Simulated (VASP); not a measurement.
A run of VASP 6.6.1 is set up as follows.

File INCAR:

```
PREC     = Accurate       # precision mode
ENCUT    = 520            # plane-wave cutoff, eV
EDIFF    = 1E-6           # SCF threshold, eV
ISMEAR   = -1             # smearing method
SIGMA    = 0.05           # smearing width, eV
LREAL    = Auto         
LASPH    = T              # aspherical terms in the spheres
NELM     = 200            # most SCF steps
ALGO     = Normal         # electronic algorithm
ISIF     = 2              # what is computed and relaxed
LWAVE    = F              # write WAVECAR
LCHARG   = F              # write CHGCAR
ISPIN    = 2              # spin polarisation
MAGMOM   = 0.083 0 0.083 0 0 0 0 0 0.083 0 0 0 0 0 0 0 0.083 0.083 0.083 0 0 0.083 0 0 0 0.083 0.083 0 0 0.083 0 0 0 0.083 0 0.083 0 0 0 0 0 # initial moments
LORBIT   = 11             # projections on sites
LMAXMIX  = 6              # l up to which the mixer works
GGA      = PS             # functional
NBANDS   = 200            # bands
NELECT   = 341.0        
ISYM     = -1           
GGA_COMPAT= F
```

Contents of KPOINTS:

```
explicit points
1
Reciprocal
  0.25000000   0.25000000   0.25000000 1
```

Contents of POSCAR:

```
La8Ga8SiO24
1.0
    7.7293080000      0.0000000000      0.0000000000
    0.0000000000      7.7293080000      0.0000000000
    0.0000000000      0.0000000000      7.7293080000
La Si Ga O
8 1 8 24
Direct
    0.9899990000      0.9372290000      0.9970840000
    0.9884010000      0.0133180000      0.5177520000
    0.9760900000      0.5455340000      0.0265120000
    0.9979450000      0.5066000000      0.4893100000
    0.5046810000      0.0010140000      0.9935160000
    0.5080130000      0.0091780000      0.5097380000
    0.4849500000      0.5015760000      0.0149240000
    0.5081780000      0.5054080000      0.4813480000
    0.2482130000      0.2338310000      0.2672560000
    0.2847050000      0.2843280000      0.7262040000
    0.2500920000      0.7761970000      0.2639290000
    0.2554780000      0.7506310000      0.7383720000
    0.7550060000      0.2479420000      0.2429520000
    0.7517770000      0.2614550000      0.7559560000
    0.7400570000      0.7613390000      0.2572050000
    0.7397960000      0.7486810000      0.7455320000
    0.0925320000      0.2486330000      0.9293560000
    0.2449130000      0.1179090000      0.0772620000
    0.2737320000      0.2988590000      0.4852360000
    0.2539780000      0.7545640000      0.0148380000
    0.2469450000      0.6933750000      0.4909940000
    0.7265230000      0.3065610000      0.0042570000
    0.7105920000      0.2274910000      0.4838350000
    0.7190300000      0.7283780000      0.0012300000
    0.7488930000      0.7910060000      0.4999380000
    0.0114620000      0.2340530000      0.2942950000
    0.9741550000      0.2825630000      0.6680850000
    0.9984370000      0.7606450000      0.2657600000
    0.9970470000      0.7080830000      0.7561620000
    0.4793540000      0.2517600000      0.2387290000
    0.5115150000      0.2055180000      0.7578860000
    0.4938230000      0.7422490000      0.2593510000
    0.5016240000      0.8152290000      0.7456140000
    0.2547820000      0.0099300000      0.3537580000
    0.2078090000      0.9873420000      0.7282460000
    0.2310030000      0.4538490000      0.2039050000
    0.3436030000      0.5253310000      0.7496840000
    0.7402490000      0.0031260000      0.2053730000
    0.7862790000      0.0037270000      0.7770730000
    0.7609700000      0.5080050000      0.2755680000
    0.7105650000      0.5070770000      0.7103690000
```

Potentials or basis: VASP PAW PBE potentials, release 64 (La, Si, Ga_d, O).

Run with:

```bash
$ cat potpaw_PBE.64/La/POTCAR potpaw_PBE.64/Si/POTCAR potpaw_PBE.64/Ga_d/POTCAR potpaw_PBE.64/O/POTCAR > POTCAR
$ mpirun -np 1 vasp_std > vasp.out
```

Q: Estimate the largest force.

A: 0.102 eV/Å.

Q: Predict the site moments.

A: La +0.16, +0.00, +0.18, +0.01 (each value once); Si +0.00; Ga +0.04, +0.01, +0.02, +0.00, +0.20 (each value once); O +0.00, +0.01, +0.02, -0.00 (each value once) μB.

Forces in eV/Å, atoms in the order of the input:
```
La  -0.030 -0.020 -0.013
La  -0.020  0.003  0.015
La  -0.002  0.006  0.015
La   0.003  0.000 -0.003
La  -0.006 -0.001 -0.004
La   0.008  0.006 -0.008
La   0.008  0.002  0.007
La  -0.011  0.002  0.012
Si  -0.027  0.012  0.034
Ga  -0.030 -0.016  0.019
Ga  -0.003 -0.015  0.004
Ga   0.019 -0.005 -0.007
Ga   0.009  0.000 -0.021
Ga  -0.001  0.010  0.018
Ga  -0.001  0.006  0.003
Ga   0.002 -0.009 -0.003
Ga  -0.012  0.049 -0.008
O    0.048 -0.083 -0.037
O    0.004  0.010  0.027
O   -0.005  0.009  0.009
O    0.004 -0.028 -0.008
O   -0.005  0.010 -0.001
O   -0.021 -0.012  0.005
O   -0.005 -0.009  0.002
O    0.007  0.015  0.002
O    0.009 -0.006  0.016
O   -0.001 -0.004 -0.044
O    0.010 -0.005 -0.003
O    0.007 -0.010  0.015
O    0.033  0.016 -0.007
O    0.007 -0.017  0.002
O   -0.007 -0.019 -0.004
O   -0.018  0.022 -0.003
O   -0.004  0.018  0.018
O   -0.018  0.042  0.006
O   -0.015  0.053 -0.029
O    0.020 -0.010 -0.002
O    0.018  0.001 -0.022
O    0.023 -0.019  0.009
O    0.017 -0.004  0.009
O   -0.017  0.000 -0.020
```

Caveat: the cell carries a net charge on a neutralising background, which shifts energy and pressure; the PAW data sets were made with another functional, which shifts forces and pressure a little.

Run time: the PBEsol single point behind this (41 atoms in its input) took 9.2 min (wall time) on one MPI rank of Intel Xeon 6975P-C (Granite Rapids). The host was shared with other jobs, which can slow a run.
